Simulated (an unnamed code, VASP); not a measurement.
# MgO: VASP beside the unnamed code

Contents of INCAR:

```
SYSTEM = MgO
PREC = Accurate ; ENCUT = 520
EDIFF = 1E-6 ; ISMEAR = 0
SIGMA = 0.05 ; LREAL = .False.
LASPH = .True. ; NELM = 60
ALGO = Normal ; ISIF = 2
LWAVE = .False. ; LCHARG = .False.
GGA = PS ; NBANDS = 36
```

Contents of KPOINTS:

```
Automatic mesh
0
Gamma
  9 9 2
  0 0 0
```

POSCAR

```
MgO
1.0
    2.1075959645     -2.1075959645      0.0000000000
    2.1075959645      0.0000000000     -2.1075959645
    8.8922640734      8.8922640734      8.8922640734
Mg O
6 6
Direct
    1.0000000000      0.0000000000      0.3555218244
    0.3333333333      0.3333333333      0.1975121247
    0.6666666667      0.6666666667      0.5135315242
    1.0000000000      1.0000000000      0.8295509237
    0.3333333333      0.3333333333      0.6715412239
    0.6666666667      0.6666666667      0.0395024249
    0.6666666667      0.6666666667      0.2765169746
    0.0000000000      0.0000000000      0.1185072748
    0.3333333333      0.3333333333      0.4345266743
    0.6666666667      0.6666666667      0.7505460738
    1.0000000000      1.0000000000      0.5925363741
    0.3333333333      0.3333333333      0.9085557736
```

Input for the unnamed code:

```yaml
crystal:
  lattice:
    - [2.1075959645, -2.1075959645, 0.0]
    - [2.1075959645, 0.0, -2.1075959645]
    - [8.8922640734, 8.8922640734, 8.8922640734]
  atoms:
    - { symbol: Mg, position: [1.0, 0.0, 0.3555218244] }
    - { symbol: Mg, position: [0.3333333333, 0.3333333333, 0.1975121247] }
    - { symbol: Mg, position: [0.6666666667, 0.6666666667, 0.5135315242] }
    - { symbol: Mg, position: [1.0, 1.0, 0.8295509237] }
    - { symbol: Mg, position: [0.3333333333, 0.3333333333, 0.6715412239] }
    - { symbol: Mg, position: [0.6666666667, 0.6666666667, 0.0395024249] }
    - { symbol: O, position: [0.6666666667, 0.6666666667, 0.2765169746] }
    - { symbol: O, position: [0.0, 0.0, 0.1185072748] }
    - { symbol: O, position: [0.3333333333, 0.3333333333, 0.4345266743] }
    - { symbol: O, position: [0.6666666667, 0.6666666667, 0.7505460738] }
    - { symbol: O, position: [1.0, 1.0, 0.5925363741] }
    - { symbol: O, position: [0.3333333333, 0.3333333333, 0.9085557736] }
basis:
  ecutwfc: 520.0
kpoints:
  mp_grid: { grid: [9, 9, 2] }
hamiltonian:
  xc: pbesol
  pseudopotentials: { kind: paw, paw: { folder: soft_1 } }
scf:
  occupations: { method: gaussian, width: 0.05 }
output:
  forces: true
  stress: true
  eigenvalues: true
```

Alike in both runs: task single point; functional PBEsol; k mesh 9 × 9 × 2; occupations gaussian, width 0.05 eV; no spin polarisation.

|  | VASP | unnamed code |
| --- | --- | --- |
| version | VASP 6.6.1 | unnamed code |
| potentials or method | VASP PAW PBE potentials, release 64 (Mg, O) | scalar-relativistic, plane waves, PAW |
| plane-wave cutoff (eV) | 520 | 520 |
| valence electrons in the cell | 48 | 96 |

VASP gave:

- gap on the k mesh at the Fermi level (eV): 0.37
- least direct gap on the mesh (eV): 0.37
- pressure (GPa): -3.6
- traceless stress, the component that is largest in VASP (GPa): -4.92
- rms of the force components (eV/Å): 0.824

Q: What did the unnamed code give for the same quantities?

A: gap on the k mesh at the Fermi level (eV): 0.41; least direct gap on the mesh (eV): 0.41; pressure (GPa): -3.1; traceless stress, the component that is largest in VASP (GPa): -4.92; rms of the force components (eV/Å): 0.824.

VASP's potentials were made for PBE, not for PBEsol, and the unnamed code warns of the same on its side. Atom by atom the forces differ by 0.005 eV/Å (rms over components). VASP's potentials hold 48 valence electrons a cell and the unnamed code's 96, so a difference there can come from the potentials and not from the codes.

How long it took:

|  | VASP | unnamed code |
| --- | --- | --- |
| wall time | not given | 17 s |
| run on | 1 core | 2 threads |
| processor | Intel Xeon 6975P-C (Granite Rapids) | Arm Neoverse N1 |
| launch command | `mpirun -np 1 vasp_std > vasp.out` | `dft run input.yaml --threads 2 --pin off --max-ram 4096MiB --backend cpu --events-out ev --progress --plain --runs-dir out` |

Each run was timed once on a host shared with other jobs, which can slow it. A run may also have computed things that aren't shown. The unnamed code was a development build. These times show the scale of the cost.
